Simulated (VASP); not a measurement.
# Ni (Im-3m) in VASP: further runs

Ni is run at these levels: LDA; tasks: single point.

Everything below comes from runs of VASP 6.6.1. Logs are shortened: lines on timing, memory, paths and dates and some standing lists are left out, and cuts for length are marked.

**1. The cell of the first run**

It takes space group Im-3m (No. 229, cubic). The conventional cell has a = 2.457 Å, b = 2.457 Å, c = 2.457 Å, α = 90.00°, β = 90.00°, γ = 90.00°. Ni (site symmetry m-3m) has 14 Ni at 2.13 to 2.46 Å within 2.8 Å.

This isn't the form of Ni at room conditions, which is fcc.

**2. Single point, LDA, collinear spin, ferromagnetic start (7.42 Å³/atom)**

Contents of INCAR:

```
ALGO = Normal
EDIFF = 1E-6
ENCUT = 600
GGA = CA
GGA_COMPAT = F
ISIF = 2
ISMEAR = -1
ISPIN = 2
LASPH = T
LCHARG = F
LMAXMIX = 4
LORBIT = 11
LREAL = F
LWAVE = F
MAGMOM = 1.5
NBANDS = 15
NELM = 200
PREC = Accurate
SIGMA = 0.05
```

Contents of KPOINTS:

```
k-points
0
Gamma
  17 17 17
```

Contents of POSCAR:

```
Ni
1.0
   -1.2286065031      1.2286065031      1.2286065031
    1.2286065031     -1.2286065031      1.2286065031
    1.2286065031      1.2286065031     -1.2286065031
Ni
1
Direct
    0.0000000000      0.0000000000      0.0000000000
```

Potentials or basis: VASP PAW LDA potentials, release 64 (Ni).

Command:

```console
$ cat potpaw_LDA.64/Ni/POTCAR > POTCAR
$ mpirun -np 1 vasp_std > vasp.out
```

OUTCAR:

```text
EDIFF = 1E-6
   ENCUT = 600
   GGA = CA
   ISIF = 2
   ISMEAR = -1
   ISPIN = 2
   LASPH = T
   LORBIT = 11
   LREAL = F
   NELM = 200
   PREC = Accurate

 ion  position               nearest neighbor table
   1  0.000  0.000  0.000-

  LATTYP: Found a body centered cubic cell.
 ALAT       =     2.4572130062

  Lattice vectors:

 A1 = (  -1.2286065031,   1.2286065031,   1.2286065031)
 A2 = (   1.2286065031,  -1.2286065031,   1.2286065031)
 A3 = (   1.2286065031,   1.2286065031,  -1.2286065031)

Analysis of symmetry for initial positions (statically):
=====================================================================
 Subroutine PRICEL returns:
 Original cell was already a primitive cell.

 Routine SETGRP: Setting up the symmetry group for a
 body centered cubic supercell.

 Subroutine GETGRP returns: Found 48 space group operations
 (whereof 48 operations were pure point group operations)
 out of a pool of 48 trial point group operations.

The static configuration has the point symmetry O_h .

Analysis of symmetry for dynamics (positions and initial velocities):
=====================================================================
 Subroutine PRICEL returns:
 Original cell was already a primitive cell.

 Routine SETGRP: Setting up the symmetry group for a
 body centered cubic supercell.

 Subroutine GETGRP returns: Found 48 space group operations
 (whereof 48 operations were pure point group operations)
 out of a pool of 48 trial point group operations.

The dynamic configuration has the point symmetry O_h .

Analysis of structural, dynamic, and magnetic symmetry:
=====================================================================
 Subroutine PRICEL returns:
 Original cell was already a primitive cell.

 Routine SETGRP: Setting up the symmetry group for a
 body centered cubic supercell.

 Subroutine GETGRP returns: Found 48 space group operations
 (whereof 48 operations were pure point group operations)
 out of a pool of 48 trial point group operations.

The overall configuration has the point symmetry O_h .

 Subroutine INISYM returns: Found 48 space group operations
 (whereof 48 operations are pure point group operations),
 and found     1 'primitive' translations

----------------------------------------------------------------------------------------

                                     Primitive cell

  volume of cell :       7.4182

  direct lattice vectors                    reciprocal lattice vectors
    -1.228606503  1.228606503  1.228606503     0.000000000  0.406965126  0.406965126
     1.228606503 -1.228606503  1.228606503     0.406965126  0.000000000  0.406965126
     1.228606503  1.228606503 -1.228606503     0.406965126  0.406965126  0.000000000

  length of vectors
     2.128008886  2.128008886  2.128008886     0.575535600  0.575535600  0.575535600

  position of ions in fractional coordinates (direct lattice)
     0.000000000  0.000000000  0.000000000

  ion indices of the primitive-cell ions
   primitive index   ion index
                 1           1

----------------------------------------------------------------------------------------

 KPOINTS: k-points

Automatic generation of k-mesh.
 Grid dimensions read from file:
 generate k-points for:   17   17   17

 Generating k-lattice:

  Cartesian coordinates                     Fractional coordinates (reciprocal lattice)
     0.000000000  0.023939125  0.023939125     0.058823529  0.000000000  0.000000000
     0.023939125  0.000000000  0.023939125     0.000000000  0.058823529  0.000000000
     0.023939125  0.023939125  0.000000000     0.000000000  0.000000000  0.058823529

  Length of vectors
     0.033855035  0.033855035  0.033855035

  Shift w.r.t. Gamma in fractional coordinates (k-lattice)
     0.000000000  0.000000000  0.000000000

 Subroutine IBZKPT returns following result:
 ===========================================

 Found    165 irreducible k-points:

 Following reciprocal coordinates:
            Coordinates               Weight
  0.000000  0.000000  0.000000      1.000000
  0.058824  0.000000  0.000000     12.000000
  0.117647  0.000000  0.000000     12.000000
  0.176471  0.000000  0.000000     12.000000
  0.235294  0.000000  0.000000     12.000000
  0.294118  0.000000  0.000000     12.000000
[... 16 lines left out ...]
  0.411765  0.117647  0.000000     48.000000
  0.176471  0.176471  0.000000     24.000000
 [... further k-points ...]
   k-points           NKPTS =    165   k-points in BZ     NKDIM =    165   number of bands    NBANDS=     15
   number of dos      NEDOS =    301   number of ions     NIONS =      1
   total plane-waves  NPLWV =   5832
   dimension x,y,z NGX =    18 NGY =   18 NGZ =   18
   dimension x,y,z NGXF=    36 NGYF=   36 NGZF=   36
   ions per type =               1
   NGX,Y,Z   is equivalent  to a cutoff of  14.06, 14.06, 14.06 a.u.
   NGXF,Y,Z  is equivalent  to a cutoff of  28.12, 28.12, 28.12 a.u.
 SYSTEM =  unknown system
   PREC   = accura    normal or accurate (medium, high low for compatibility)
   ISTART =      0    job   : 0-new  1-cont  2-samecut
   ICHARG =      2    charge: 1-file 2-atom 10-const
   ISPIN  =      2    spin polarized calculation?
   LNONCOLLINEAR =      F non collinear calculations
   LSORBIT =      F    spin-orbit coupling
   LASPH  =      T    aspherical Exc in radial PAW
   ENCUT  =  600.0 eV  44.10 Ry    6.64 a.u.   4.25  4.25  4.25*2*pi/ulx,y,z
   NELM   =    200;   NELMIN=  2; NELMDL= -5     # of ELM steps
   EDIFF  = 0.1E-05   stopping-criterion for ELM
   LREAL  =      F    real-space projection
   EDIFFG = 0.1E-04   stopping-criterion for IOM
   NSW    =      0    number of steps for IOM
   IBRION =     -1    ionic relax: 0-MD 1-quasi-New 2-CG
   NFREE  =      0    steps in history (QN), initial steepest desc. (CG)
   ISIF   =      2    stress and relaxation
   ISYM   =      2    0-nonsym 1-usesym 2-fastsym
   POTIM  = 0.5000    time-step for ionic-motion
   TEBEG  =    0.0;   TEEND  =   0.0 temperature during run
   PSTRESS=    0.0 pullay stress
   NELECT =      10.0000    total number of electrons
   NUPDOWN=      -1.0000    fix difference up-down
   EMIN   =  10.00;   EMAX   =-10.00  energy-range for DOS
   EFERMI =   0.00;   METHOD = LEGACY
   ISMEAR =    -1;   SIGMA  =   0.05  broadening in eV -4-tet -1-fermi 0-gaus
   EFERMI_NEDOS =   21; number of points for ismear=-14 and -15
   IALGO  =     38    algorithm
   IMIX   =      4    mixing-type and parameters
     AMIX     =   0.40;   BMIX     =  1.00
     AMIX_MAG =   1.60;   BMIX_MAG =  1.00
  volume/ion in A,a.u.               =       7.42        50.06
  Fermi-wavevector in a.u.,A,eV,Ry     =   1.808459  3.417492 44.498185  3.270524
  Thomas-Fermi vector in A             =   2.867532
   LORBIT       =     11    0 simple, 1 ext, 2 COOP (PROOUT), +10 PAW based schemes
   GGA     = CA    functional components
   LHFCALC =     F    Hartree Fock is set to
   AEXX    =    0.0000 exact exchange contribution
   IVDW    =     0    specifies the selected vdW correction
   LEPSILON=     F    determine dielectric tensor
   LRPA    =     F    only Hartree local field effects (RPA)
 spin polarized calculation
  energy-cutoff  :      600.00
  volume of cell :        7.42
 maximum number of plane-waves:       256
 NGX is ok and might be reduce to    18

 number of electron      10.0000008 magnetization       0.0009670

 number of electron      10.0000008 magnetization      -0.0001324

 Free energy of the ion-electron system (eV)
  ---------------------------------------------------
  ext. energy  EPLUGINS =         0.00000000
  ---------------------------------------------------
  free energy    TOTEN  =        -5.52507085 eV

  energy without entropy =       -5.51633103  energy(sigma->0) =       -5.52070094

 E-fermi :  15.6229     XC(G=0): -16.0337

 val. band max:       15.6113256228   @ k =  -0.2353   0.2941   0.1176
 cond. band min:      15.6419247676   @ k =  -0.2353   0.2353   0.1765
 fundamental gap:      0.0305991448
 Fermi energy:        15.6228624284

 spin component 1

 k-point     1 :       0.0000    0.0000    0.0000
  band No.  band energies     occupation
      1       3.8752      1.00000
      2      12.3215      1.00000
      3      12.3215      1.00000
      4      12.3215      1.00000
      5      14.6532      1.00000
      6      14.6532      1.00000
      7      45.9734      0.00000
      8      45.9734      0.00000
      9      45.9734      0.00000
     10      54.3162      0.00000
     11      54.3162      0.00000
     12      58.9086      0.00000
     13      58.9086      0.00000
     14      58.9086      0.00000
     15      59.5385      0.00000
[... 397 lines left out ...]
 k-point    24 :       0.1765    0.1765    0.0000
  band No.  band energies     occupation
      1       8.0604      1.00000
      2      11.3164      1.00000
      3      11.4980      1.00000
      4      14.1102      1.00000
      5      14.9382      1.00000
      6      15.4842      0.94126
      7      35.2050      0.00000
      8      36.7368      0.00000
      9      44.0283      0.00000
     10      47.8301      0.00000
     11      53.4587      0.00000
     12      57.8872      0.00000
     13      60.3706      0.00000
     14      63.4773      0.00000
     15      65.0956      0.00000

 [... further k-points ...]

 spin component 2

 k-point     1 :       0.0000    0.0000    0.0000
  band No.  band energies     occupation
      1       3.8752      1.00000
      2      12.3214      1.00000
      3      12.3214      1.00000
      4      12.3214      1.00000
      5      14.6531      1.00000
      6      14.6531      1.00000
      7      45.9734      0.00000
      8      45.9734      0.00000
      9      45.9734      0.00000
     10      54.3162      0.00000
     11      54.3162      0.00000
     12      58.9085      0.00000
     13      58.9085      0.00000
     14      58.9085      0.00000
     15      59.5385      0.00000
[... 397 lines left out ...]
 k-point    24 :       0.1765    0.1765    0.0000
  band No.  band energies     occupation
      1       8.0604      1.00000
      2      11.3163      1.00000
      3      11.4979      1.00000
      4      14.1101      1.00000
      5      14.9381      1.00000
      6      15.4840      0.94139
      7      35.2049      0.00000
      8      36.7368      0.00000
      9      44.0282      0.00000
     10      47.8301      0.00000
     11      53.4587      0.00000
     12      57.8872      0.00000
     13      60.3704      0.00000
     14      63.4772      0.00000
     15      65.0956      0.00000

 [... further k-points ...]

------------------------ aborting loop because EDIFF is reached ----------------------------------------

  FORCE on cell =-STRESS in cart. coord.  units (eV):
  Direction    XX          YY          ZZ          XY          YZ          ZX
  --------------------------------------------------------------------------------------
  -------------------------------------------------------------------------------------
  Total        7.2908219      7.2908219      7.2908219      0.0000000      0.0000000     -0.0000000
  in kB     1574.6667345   1574.6667345   1574.6667345      0.0000000      0.0000000     -0.0000000
  external PRESSURE =    1574.6667345 kB  Pullay stress =       0.0000000 kB

 VOLUME and BASIS-vectors are now :
 -----------------------------------------------------------------------------
  energy-cutoff  :      600.00
  volume of cell :        7.42
      direct lattice vectors                 reciprocal lattice vectors
    -1.228606503  1.228606503  1.228606503     0.000000000  0.406965126  0.406965126
     1.228606503 -1.228606503  1.228606503     0.406965126  0.000000000  0.406965126
     1.228606503  1.228606503 -1.228606503     0.406965126  0.406965126  0.000000000

 POSITION                                       TOTAL-FORCE (eV/Angst)
 -----------------------------------------------------------------------------------
      0.00000      0.00000      0.00000        -0.000000      0.000000     -0.000000
 -----------------------------------------------------------------------------------
    total drift:                                0.000000      0.000000      0.000000

  FREE ENERGIE OF THE ION-ELECTRON SYSTEM (eV)
  ---------------------------------------------------
  free  energy   TOTEN  =        -5.5250708507 eV

  energy  without entropy=       -5.5163310301  energy(sigma->0) =       -5.52070094

 total charge

# of ion       s       p       d       tot
------------------------------------------
    1        0.699   0.941   8.676  10.316

 magnetization (x)

# of ion       s       p       d       tot
------------------------------------------
    1        0.000   0.000  -0.000  -0.000
```

Run time: 35 s. Hardware: 1 thread of Intel Xeon 8481C, shared host; peak memory 0.15 GiB.

Results:

- Free energy: -5.5251 eV
- Pressure: 157.5 GPa
- Band gap on the k mesh: zero (filled and empty bands overlap)
- Net moment: 0.00 μB per cell

Levels at points of the mesh, in eV from the Fermi level:
Spin up:
```tsv
k point	band 2	band 3	band 4	band 5	band 6	band 7	band 8	band 9
(0.00, 0.00, 0.00)	-3.30	-3.30	-3.30	-0.97	-0.97	30.35	30.35	30.35
```
Spin down:
```csv
k point,band 1,band 2,band 3,band 4,band 5,band 6,band 7,band 8,band 9,band 10
"(0.00, 0.00, 0.00)",-11.75,-3.30,-3.30,-3.30,-0.97,-0.97,30.35,30.35,30.35,38.69
```

Caveat: the cell stands under pressure; the moments typed at the start vanished in this run.

**3. Single point, LDA, collinear spin, ferromagnetic start (9.96 Å³/atom)**

This run uses another cell than the first one, of 9.96 Å³/atom.

Contents of INCAR:

```
SYSTEM = Ni
PREC = Accurate ; ENCUT = 600
EDIFF = 1E-6 ; ISMEAR = -1
SIGMA = 0.05 ; LREAL = .FALSE.
LASPH = .TRUE. ; NELM = 200
ALGO = Normal ; ISIF = 2
LWAVE = .FALSE. ; LCHARG = .FALSE.
ISPIN = 2 ; MAGMOM = 0.375
LORBIT = 11 ; LMAXMIX = 4
NBANDS = 15 ; GGA_COMPAT = .FALSE.
```

Contents of KPOINTS:

```
Automatic mesh
0
G
  17 17 17
  0 0 0
```

Contents of POSCAR:

```
Ni
1.0
   -1.3554684528      1.3554684528      1.3554684528
    1.3554684528     -1.3554684528      1.3554684528
    1.3554684528      1.3554684528     -1.3554684528
Ni
1
Direct
    0.0000000000      0.0000000000      0.0000000000
```

Potentials or basis: VASP PAW LDA potentials, release 64 (Ni).

Command:

```console
$ cat potpaw_LDA.64/Ni/POTCAR > POTCAR
$ mpirun -np 1 vasp_std > vasp.out
```

Wall time 46 s (1 thread of Intel Xeon 8481C, shared host); peak memory 0.16 GiB.

The run converged. Its results:

- Free energy: -6.4880 eV
- Pressure: 1.9 GPa
- Band gap on the k mesh: zero (filled and empty bands overlap)
- Net moment: 0.00 μB per cell
- Valence electrons inside the program's atomic spheres: Ni 9.49

Levels at points of the mesh, in eV from the Fermi level:
Spin up:
| k point | band 2 | band 3 | band 4 | band 5 | band 6 | band 7 | band 8 | band 9 |
| --- | --- | --- | --- | --- | --- | --- | --- | --- |
| (0.00, 0.00, 0.00) | -2.15 | -2.15 | -2.15 | -0.60 | -0.60 | 27.48 | 27.48 | 27.48 |
Spin down:
```csv
k point,band 1,band 2,band 3,band 4,band 5,band 6,band 7,band 8,band 9,band 10
"(0.00, 0.00, 0.00)",-9.40,-2.15,-2.15,-2.15,-0.59,-0.59,27.48,27.48,27.48,33.04
```

**4. Single point, LDA, collinear spin, ferromagnetic start**

This run uses another cell than the first one, of 10.60 Å³/atom.

Contents of INCAR:

```
SYSTEM = Ni
PREC = Accurate
ENCUT = 600
EDIFF = 1E-6
ISMEAR = -1
SIGMA = 0.005
LREAL = .False.
LASPH = .True.
NELM = 200
ALGO = Normal
ISIF = 2
LWAVE = .False.
LCHARG = .False.
ISPIN = 2
MAGMOM = 1.5
LORBIT = 11
LMAXMIX = 4
GGA = CA
NBANDS = 15
GGA_COMPAT = .False.
```

Contents of KPOINTS:

```
regular mesh
0
Gamma
  17 17 17
  0 0 0
```

Contents of POSCAR:

```
Ni
1.0
   -1.3837154700      1.3837154700      1.3837154700
    1.3837154700     -1.3837154700      1.3837154700
    1.3837154700      1.3837154700     -1.3837154700
Ni
1
Direct
    0.0000000000      0.0000000000      0.0000000000
```

Command:

```console
$ cat potpaw_LDA.64/Ni/POTCAR > POTCAR
$ mpirun -np 1 vasp_std > vasp.out
```

Wall time 1.7 min (1 thread of Intel Xeon 8481C, shared host); peak memory 0.16 GiB.

It converged, with:

```yaml
Free_energy: -6.4607 eV
Pressure: -11.0 GPa
Net_moment: 0.43 μB per cell
Site_moments: Ni +0.44 μB
Valence_electrons_inside_the_program's_atomic_spheres: Ni 9.37
```

Levels at points of the mesh, in eV from the Fermi level:
Spin up:
```
           k point  band 2  band 3  band 4  band 5  band 6  band 7  band 8  band 9
(0.00, 0.00, 0.00)   -2.25   -2.25   -2.25   -0.78   -0.78   26.78   26.78   26.78
```
Spin down:
```
           k point  band 2  band 3  band 4  band 5  band 6  band 7  band 8  band 9
(0.00, 0.00, 0.00)   -1.79   -1.79   -1.79   -0.41   -0.41   26.78   26.78   26.78
```

Caveat: the cell stands under tension.

The gap in the log of VASP goes by the Fermi energy; the results here count the filled bands.